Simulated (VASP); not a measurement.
Input of a VASP 6.6.1 run:

File INCAR:

```
ALGO = Normal
EDIFF = 1E-6
ENCUT = 600
GGA = CA
GGA_COMPAT = False
ISIF = 2
ISMEAR = 1
LASPH = True
LCHARG = True
LELF = True
LREAL = False
LVHAR = True
LWAVE = False
NBANDS = 16
NELM = 120
PREC = Accurate
SIGMA = 0.1
```

File KPOINTS:

```
k-points
0
Gamma
  8 8 8
```

File POSCAR:

```
TiRe
1.0
    3.1180000000      0.0000000000      0.0000000000
    0.0000000000      3.1180000000      0.0000000000
    0.0000000000      0.0000000000      3.1180000000
Ti Re
1 1
Direct
    0.5000000000      0.5000000000      0.5160359205
    0.0000000000      0.0000000000      0.0000000000
```

Potentials or basis: VASP PAW LDA potentials, release 64 (Ti_sv, Re).

Launch:

```bash
$ cat potpaw_LDA.64/Ti_sv/POTCAR potpaw_LDA.64/Re/POTCAR > POTCAR
$ mpirun -np 1 vasp_std > vasp.out
```

What does it give for the band gap on the k mesh?

Zero (an odd number of electrons rules out a gap without spin polarisation).

Estimate the pressure.

-12.2 GPa.

Estimate the largest force.

0.437 eV/Å.

Forces on the atoms (eV/Å):
```
Ti   0.000  0.000 -0.437
Re   0.000  0.000  0.437
```

Caveat: the cell stands under tension; spin-orbit coupling is left out, which moves the levels of the heavy elements.

Run time: the LDA single point behind this (2 atoms in its input) took 43 s of wall time on one MPI rank of Intel Xeon 8481C. The host was shared with other jobs.
